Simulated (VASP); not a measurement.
# Pt in VASP: settings compared

Aim: see how the results for Pt move with the level of theory and the settings. Levels: PBE+U, PBE. Tasks: single point.

Everything below comes from runs of VASP 6.6.1. Logs are shortened: lines on timing, memory, paths and dates and some standing lists are left out, and cuts for length are marked.

**1. The cell of the first run**

The cell holds a slab with vacuum, 2 atoms: a = 2.760 Å, b = 2.760 Å, c = 18.389 Å, α = 90.00°, β = 90.00°, γ = 120.00°.

**2. Single point, PBE+U**

INCAR

```
SYSTEM = Pt
  PREC = Accurate
  ENCUT = 400
  EDIFF = 1E-6
  ISMEAR = -1
  SIGMA = 0.05
  LREAL = .FALSE.
  LASPH = .TRUE.
  NELM = 200
  ALGO = Normal
  ISIF = 2
  LWAVE = .FALSE.
  LCHARG = .FALSE.
  LMAXMIX = 4
  LDAU = .TRUE.
  LDAUTYPE = 2
  LDAUL = 2
  LDAUU = 3
  LDAUJ = 0
  LDAUPRINT = 1
  LDIPOL = .TRUE.
  IDIPOL = 3
  DIPOL = 0.5 0.5 0.500
  GGA = PE
  NBANDS = 17
  GGA_COMPAT = .FALSE.
  NELMDL = -8
```

KPOINTS

```
Automatic mesh
0
G
  14 14 1
  0 0 0
```

POSCAR

```
Pt
1.0
    2.7597532167      0.0000000000      0.0000000000
   -1.3798766084      2.3900163939      0.0000000000
    0.0000000000      0.0000000000     18.3889000000
Pt
2
Direct
    0.8333333330      0.1666666670      0.4350437590
    0.1666666670      0.8333333330      0.5649562410
```

Potentials or basis: VASP PAW PBE potentials, release 64 (Pt).

Command:

```bash
$ cat potpaw_PBE.64/Pt/POTCAR > POTCAR
$ mpirun -np 1 vasp_std > vasp.out
```

OUTCAR:

```text
SYSTEM = Pt
   PREC = Accurate
   ENCUT = 400
   EDIFF = 1E-6
   ISMEAR = -1
   LREAL = .FALSE.
   LASPH = .TRUE.
   NELM = 200
   ISIF = 2
   GGA = PE
   NELMDL = -8

 ion  position               nearest neighbor table
   1  0.833  0.167  0.435-   2 2.87   2 2.87   2 2.87
   2  0.167  0.833  0.565-   1 2.87   1 2.87   1 2.87

  LATTYP: Found a hexagonal cell.
 ALAT       =     2.7597532167
 C/A-ratio  =     6.6632407161

  Lattice vectors:

 A1 = (   2.7597532167,   0.0000000000,   0.0000000000)
 A2 = (  -1.3798766084,   2.3900163939,   0.0000000000)
 A3 = (   0.0000000000,   0.0000000000,  18.3889000000)

Analysis of symmetry for initial positions (statically):
=====================================================================
 Subroutine PRICEL returns:
 Original cell was already a primitive cell.

 Routine SETGRP: Setting up the symmetry group for a
 hexagonal supercell.

 Subroutine GETGRP returns: Found 12 space group operations
 (whereof  4 operations were pure point group operations)
 out of a pool of 24 trial point group operations.

The static configuration has the point symmetry C_2h.
 The point group associated with its full space group is D_3d.

Analysis of symmetry for dynamics (positions and initial velocities):
=====================================================================
 Subroutine PRICEL returns:
 Original cell was already a primitive cell.

 Routine SETGRP: Setting up the symmetry group for a
 hexagonal supercell.

 Subroutine GETGRP returns: Found 12 space group operations
 (whereof  4 operations were pure point group operations)
 out of a pool of 24 trial point group operations.

The dynamic configuration has the point symmetry C_2h.
 The point group associated with its full space group is D_3d.

 Subroutine INISYM returns: Found 12 space group operations
 (whereof  4 operations are pure point group operations),
 and found     1 'primitive' translations

[... 187 lines left out ...]
  0.0099 -0.0000  0.0000  0.9008 -0.0000
 -0.0000  0.0099  0.0000 -0.0000  0.7658

 occupancies and eigenvectors

  o =  0.7650  v = -0.9402  0.0243  0.0000  0.0686 -0.3326  0.0000  0.0000  0.0000  0.0000  0.0000      0.0000  0.0000  0.0000  0.0000  0.0000  0.0000  0.0000  0.0000  0.0000  0.0000
  o =  0.7650  v =  0.0000  0.0000  0.0000  0.0000  0.0000 -0.9402  0.0243  0.0000  0.0686 -0.3326      0.0000  0.0000  0.0000  0.0000  0.0000  0.0000  0.0000  0.0000  0.0000  0.0000
  o =  0.7650  v = -0.3326 -0.0686 -0.0000  0.0243  0.9402  0.0000  0.0000  0.0000  0.0000  0.0000      0.0000  0.0000  0.0000  0.0000  0.0000  0.0000  0.0000  0.0000  0.0000  0.0000
  o =  0.7650  v =  0.0000  0.0000  0.0000  0.0000  0.0000 -0.3326 -0.0686 -0.0000  0.0243  0.9402      0.0000  0.0000  0.0000  0.0000  0.0000  0.0000  0.0000  0.0000  0.0000  0.0000
  o =  0.8205  v =  0.0000  0.0000  0.0000  0.0000  0.0000 -0.0000  0.0000 -1.0000  0.0000 -0.0000      0.0000  0.0000  0.0000  0.0000  0.0000  0.0000  0.0000  0.0000  0.0000  0.0000
  o =  0.8205  v = -0.0000  0.0000 -1.0000  0.0000 -0.0000  0.0000  0.0000  0.0000  0.0000  0.0000      0.0000  0.0000  0.0000  0.0000  0.0000  0.0000  0.0000  0.0000  0.0000  0.0000
  o =  0.9015  v =  0.0000  0.0000  0.0000  0.0000  0.0000 -0.0686 -0.3321 -0.0000 -0.9404 -0.0242      0.0000  0.0000  0.0000  0.0000  0.0000  0.0000  0.0000  0.0000  0.0000  0.0000
  o =  0.9015  v = -0.0686 -0.3321 -0.0000 -0.9404 -0.0242  0.0000  0.0000  0.0000  0.0000  0.0000      0.0000  0.0000  0.0000  0.0000  0.0000  0.0000  0.0000  0.0000  0.0000  0.0000
  o =  0.9015  v =  0.0000  0.0000  0.0000  0.0000  0.0000  0.0242 -0.9404 -0.0000  0.3321 -0.0686      0.0000  0.0000  0.0000  0.0000  0.0000  0.0000  0.0000  0.0000  0.0000  0.0000
  o =  0.9015  v =  0.0242 -0.9404 -0.0000  0.3321 -0.0686  0.0000  0.0000  0.0000  0.0000  0.0000      0.0000  0.0000  0.0000  0.0000  0.0000  0.0000  0.0000  0.0000  0.0000  0.0000

 number of electron      20.0000009 magnetization

 dipolmoment           0.000000      0.000000     -0.000000 electrons x Angstroem

 Free energy of the ion-electron system (eV)
  ---------------------------------------------------
  ext. energy  EPLUGINS =         0.00000000
  ---------------------------------------------------
  free energy    TOTEN  =        -6.63367590 eV

  energy without entropy =       -6.60727727  energy(sigma->0) =       -6.62047659

 E-fermi :  -1.7520     XC(G=0):  -4.3168

 val. band max:       -1.7914797825   @ k =   0.3571   0.0000   0.0000
 cond. band min:      -1.7259644330   @ k =   0.2143   0.2143   0.0000
 fundamental gap:      0.0655153495
 Fermi energy:        -1.7519607607

 k-point     1 :       0.0000    0.0000    0.0000
  band No.  band energies     occupation
      1      -9.2917      2.00000
      2      -8.2051      2.00000
      3      -5.2036      2.00000
      4      -4.7689      2.00000
      5      -4.7689      2.00000
      6      -4.6010      2.00000
[... 457 lines left out ...]
      4      -4.9652      2.00000
      5      -4.8306      2.00000
      6      -4.4175      2.00000
[... 9 lines left out ...]
     16       9.0097      0.00000
     17      10.0624      0.00000

------------------------ aborting loop because EDIFF is reached ----------------------------------------

 vacuum level on the upper side and lower side of the slab       (xc-potential included)        -0.167        -0.167

  FORCE on cell =-STRESS in cart. coord.  units (eV):
  Direction    XX          YY          ZZ          XY          YZ          ZX
  --------------------------------------------------------------------------------------
  -------------------------------------------------------------------------------------
  Total       -4.3388661     -4.3388661     -0.7745586      0.0000000      0.0000000      0.0000000
  in kB      -57.3138989    -57.3138989    -10.2314692      0.0000000      0.0000000      0.0000000
  external PRESSURE =     -41.6197556 kB  Pullay stress =       0.0000000 kB

 VOLUME and BASIS-vectors are now :
 -----------------------------------------------------------------------------
  energy-cutoff  :      400.00
  volume of cell :      121.29
      direct lattice vectors                 reciprocal lattice vectors
     2.759753217  0.000000000  0.000000000     0.362351240  0.209203586  0.000000000
    -1.379876608  2.390016394  0.000000000     0.000000000  0.418407172  0.000000000
     0.000000000  0.000000000 18.388900000     0.000000000  0.000000000  0.054380632

 POSITION                                       TOTAL-FORCE (eV/Angst)
 -----------------------------------------------------------------------------------
      2.06981      0.39834      7.99998        -0.000000      0.000000      0.317547
     -0.68994      1.99168     10.38892         0.000000     -0.000000     -0.317547
 -----------------------------------------------------------------------------------
    total drift:                                0.000000      0.000000     -0.000000

  FREE ENERGIE OF THE ION-ELECTRON SYSTEM (eV)
  ---------------------------------------------------
  free  energy   TOTEN  =        -6.6336758974 eV

  energy  without entropy=       -6.6072772726  energy(sigma->0) =       -6.62047659

 vacuum level on the upper side and lower side of the slab         3.858         3.858
```

OSZICAR:

```text
N       E                     dE             d eps       ncg     rms          rms(c)
DAV:   1     0.106011007977E+03    0.10601E+03   -0.71211E+03   840   0.762E+02
DAV:   2    -0.350506310990E+01   -0.10952E+03   -0.10336E+03  1029   0.175E+02
DAV:   3    -0.698817007513E+01   -0.34831E+01   -0.34164E+01   927   0.349E+01
DAV:   4    -0.702591539294E+01   -0.37745E-01   -0.37726E-01  1060   0.375E+00
[... 13 lines left out ...]
DAV:  18    -0.663363986210E+01   -0.23486E-04   -0.32628E-06   851   0.464E-03    0.803E-04
DAV:  19    -0.663365091911E+01   -0.11057E-04   -0.61311E-07   755   0.239E-03    0.593E-04
DAV:  20    -0.663366842492E+01   -0.17506E-04   -0.11032E-06   718   0.246E-03    0.368E-04
DAV:  21    -0.663367548313E+01   -0.70582E-05   -0.52847E-07   695   0.150E-03    0.112E-04
DAV:  22    -0.663367589745E+01   -0.41432E-06   -0.10160E-08   710   0.414E-04
   1 F= -.66336759E+01 E0= -.66204766E+01  d E =-.263986E-01
```

It took 38 s on 1 thread of Intel Xeon 8481C, shared host; peak memory 0.19 GiB.

What came out:

```
Free energy            : -6.6337 eV
Largest force          : 0.318 eV/Å
Band gap on the k mesh : zero (bands 10 and 11 overlap by 1.39 eV)
```

Forces in eV/Å, atoms in the order of the input:
```
Pt   0.000  0.000  0.318
Pt   0.000  0.000 -0.318
```

Levels at points of the mesh, in eV from the Fermi level:
```csv
k point,band 8,band 9,band 10,band 11,band 12,band 13
"(0.00, 0.00, 0.00)",-1.14,-1.14,-1.13,-0.34,-0.34,1.45
"(0.50, 0.00, 0.00)",-0.66,0.69,0.80,2.40,3.59,6.68
```

Eigenvalues of the final occupation matrices:
```csv
site,spin,trace,eigenvalues
site 1 d,1,4.15,0.77 0.77 0.82 0.90 0.90
site 1 d,2,4.15,0.77 0.77 0.82 0.90 0.90
site 2 d,1,4.15,0.77 0.77 0.82 0.90 0.90
site 2 d,2,4.15,0.77 0.77 0.82 0.90 0.90
```

Caveat: spin-orbit coupling is left out, which moves the levels of the heavy elements; U without spin polarisation on a metal has little footing; the U is typed as a test and isn't derived for this compound.

**3. Single point, PBE**

This run uses another cell than the first one.

INCAR

```
PREC     = Accurate       # precision mode
ENCUT    = 400            # plane-wave cutoff, eV
EDIFF    = 1E-6           # SCF threshold, eV
ISMEAR   = -1             # smearing method
SIGMA    = 0.05           # smearing width, eV
LREAL    = F              # projectors in reciprocal space
LASPH    = T              # aspherical terms in the spheres
NELM     = 120            # most SCF steps
ALGO     = Normal         # electronic algorithm
ISIF     = 2              # what is computed and relaxed
LWAVE    = F              # write WAVECAR
LCHARG   = T              # write CHGCAR
LDIPOL   = T            
IDIPOL   = 3            
DIPOL    = 0.5 0.5 0.500
GGA      = PE             # functional
LELF     = T              # ELF
LVHAR    = T            
LVACPOTAV= T            
NBANDS   = 17             # bands
GGA_COMPAT= F            
NELMDL   = -8
```

KPOINTS

```
Automatic mesh
0
Gamma
  14 14 1
```

POSCAR

```
Pt
1.0
    2.7597532167      0.0000000000      0.0000000000
   -1.3798766084      2.3900163938      0.0000000000
    0.0000000000      0.0000000000     24.3539000000
Pt
2
Direct
    0.8333333333      0.1666666667      0.4516725855
    0.1666666667      0.8333333333      0.5483274145
```

Potentials or basis: VASP PAW PBE potentials, release 64 (Pt).

Command:

```bash
$ cat potpaw_PBE.64/Pt/POTCAR > POTCAR
$ mpirun -np 1 vasp_std > vasp.out
```

Wall time 65 s (1 thread of Intel Xeon 8481C, shared host); peak memory 0.22 GiB.

The run converged. Its results:

| Item | Value |
| --- | --- |
| Free energy | -11.0211 eV |
| Largest force | 0.024 eV/Å |
| Band gap on the k mesh | zero (bands 10 and 11 overlap by 1.26 eV) |

Forces on the atoms (eV/Å):
```
Pt   0.000  0.000  0.024
Pt   0.000  0.000 -0.024
```

Levels at points of the mesh, in eV from the Fermi level:
```
           k point  band 7  band 8  band 9  band 10  band 11  band 12  band 13  band 14
(0.00, 0.00, 0.00)   -2.89   -1.42   -0.88    -0.88    -0.04    -0.04     0.95     5.32
(0.50, 0.00, 0.00)   -0.77   -0.33    0.63     0.75     1.84     3.07     6.24     6.35
```

Caveat: spin-orbit coupling is left out, which moves the levels of the heavy elements.

(Part 1 of 2 ends here.)

The gap in the log of VASP goes by the Fermi energy; the results here count the filled bands.